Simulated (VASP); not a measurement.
Here is a VASP 6.6.1 calculation.

The input INCAR:

```
  PREC = Accurate
  ENCUT = 500
  EDIFF = 1E-6
  ISMEAR = 0
  SIGMA = 0.01
  LREAL = False
  LASPH = True
  NELM = 120
  ALGO = Normal
  ISIF = 2
  LWAVE = False
  LCHARG = False
  NBANDS = 21
  GGA_COMPAT = False
```

The input KPOINTS:

```
regular mesh
0
Gamma
  6 6 6
```

The input POSCAR:

```
Ge
1.0
    0.0000000000      2.7513662564      2.7513662564
    2.7513662564      0.0000000000      2.7513662564
    2.7513662564      2.7513662564      0.0000000000
Ge
2
Direct
    0.0000000000      0.0000000000      0.0000000000
    0.2500000000      0.2500000000      0.2500000000
```

Potentials or basis: VASP PAW LDA potentials, release 64 (Ge_d).

Command:

```sh
$ cat potpaw_LDA.64/Ge_d/POTCAR > POTCAR
$ mpirun -np 1 vasp_std > vasp.out
```

(1) Predict the band gap on the k mesh.

(2) What does it give for the pressure?

Results:

(1) 0.33 eV (least direct gap 0.64 eV).

(2) 5.5 GPa.

Caveat: the cell stands under pressure.

Run time: the LDA single point behind this (2 atoms in its input) took 7.8 s on one MPI rank of Intel Xeon 8481C. The host was shared with other jobs.
